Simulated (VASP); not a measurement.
A run of VASP 6.6.1 is set up as follows.

File INCAR:

```
SYSTEM = Cu2SiHgSe4
  ALGO = Normal
  EDIFF = 1E-6
  EDIFFG = -0.01
  ENCUT = 600
  IBRION = 2
  ISIF = 3
  ISMEAR = 1
  KPAR = 8
  LASPH = .TRUE.
  LCHARG = .FALSE.
  LREAL = .FALSE.
  LWAVE = .FALSE.
  NELM = 80
  NSW = 90
  PREC = Accurate
  SIGMA = 0.1
```

The input KPOINTS:

```
k-points
0
G
  6 6 6
  0 0 0
```

Contents of POSCAR:

```
Cu2SiHgSe4
1.0
    8.1244110000      0.0000000000      0.0000000000
    0.0000000000      6.8606020000      0.0000000000
    0.0000000000      0.0000000000      6.6503500000
Si Cu Hg Se
2 4 2 8
Direct
    0.0000000000      0.6788950000      0.0003110000
    0.5000000000      0.3211050000      0.5003110000
    0.2474540000      0.8238080000      0.5113910000
    0.2525460000      0.1761920000      0.0113910000
    0.7474540000      0.1761920000      0.0113910000
    0.7525460000      0.8238080000      0.5113910000
    0.0000000000      0.3490480000      0.5138330000
    0.5000000000      0.6509520000      0.0138330000
    0.0000000000      0.3489860000      0.9178490000
    0.5000000000      0.6510140000      0.4178490000
    0.2269890000      0.8447380000      0.8738020000
    0.2730110000      0.1552620000      0.3738020000
    0.7269890000      0.1552620000      0.3738020000
    0.7730110000      0.8447380000      0.8738020000
    0.0000000000      0.7085270000      0.3501210000
    0.5000000000      0.2914730000      0.8501210000
```

Potentials or basis: VASP PAW LDA potentials, release 64 (Si, Cu, Hg, Se).

Command:

```bash
$ cat potpaw_LDA.64/Si/POTCAR potpaw_LDA.64/Cu/POTCAR potpaw_LDA.64/Hg/POTCAR potpaw_LDA.64/Se/POTCAR > POTCAR
$ mpirun -np 8 vasp_std > vasp.out
```

Q: Estimate the band gap on the k mesh.

A: 0.06 eV.

Q: Predict the relaxed cell.

A: a = 7.905 Å, b = 6.703 Å, c = 6.480 Å, α = 90.00°, β = 90.00°, γ = 90.00°.

Step by step:
| step | energy change (eV) | largest force (eV/Å) | pressure (GPa) | volume (Å³) |
| --- | --- | --- | --- | --- |
| 1 | 0.0000 | 0.2622 | -4.73 | 370.68 |
| 2 | -0.3742 | 0.3966 | 2.15 | 335.17 |
| 3 | -0.4287 | 0.3191 | 0.10 | 343.86 |
| 4 | -0.4561 | 0.1255 | 0.05 | 343.24 |
| 5 | -0.4608 | 0.0824 | 0.06 | 342.86 |
| 6 | -0.4626 | 0.0622 | -0.04 | 343.25 |
| 7 | -0.4634 | 0.0605 | -0.11 | 343.61 |
| 8 | -0.4647 | 0.0402 | 0.00 | 343.26 |
| 9 | -0.4656 | 0.0444 | 0.10 | 342.82 |
| 10 | -0.4657 | 0.0493 | 0.13 | 342.66 |
| 11 | -0.4665 | 0.0406 | 0.01 | 343.02 |
| 12 | -0.4668 | 0.0383 | -0.04 | 343.25 |
| 13 | -0.4668 | 0.0424 | -0.13 | 343.70 |
| 14 | -0.4669 | 0.0383 | 0.00 | 343.40 |
| 15 | -0.4668 | 0.0406 | -0.11 | 343.60 |
| 16 | -0.4669 | 0.0389 | -0.04 | 343.47 |
| 17 | -0.4673 | 0.0285 | -0.01 | 343.36 |
| 18 | -0.4674 | 0.0286 | -0.04 | 343.33 |
| 19 | -0.4676 | 0.0193 | 0.07 | 343.04 |
| 20 | -0.4676 | 0.0176 | 0.05 | 343.01 |
| 21 | -0.4676 | 0.0164 | 0.03 | 342.95 |
| 22 | -0.4675 | 0.0130 | 0.10 | 342.84 |
| 23 | -0.4676 | 0.0154 | 0.01 | 342.92 |
| 24 | -0.4676 | 0.0140 | 0.05 | 342.88 |
| 25 | -0.4677 | 0.0102 | 0.03 | 343.10 |
| 26 | -0.4677 | 0.0108 | 0.03 | 343.14 |
| 27 | -0.4677 | 0.0129 | -0.04 | 343.20 |
| 28 | -0.4677 | 0.0119 | -0.01 | 343.16 |
| 29 | -0.4677 | 0.0115 | 0.05 | 343.15 |
| 30 | -0.4677 | 0.0100 | -0.09 | 343.58 |
| 31 | -0.4678 | 0.0085 | -0.02 | 343.36 |

Caveat: spin-orbit coupling is left out, which moves the levels of the heavy elements.

The LDA cell relaxation behind this (16 atoms in its input) took 62 min of wall time on 8 MPI ranks of Intel Xeon 6975P-C (Granite Rapids). The host was shared with other jobs.
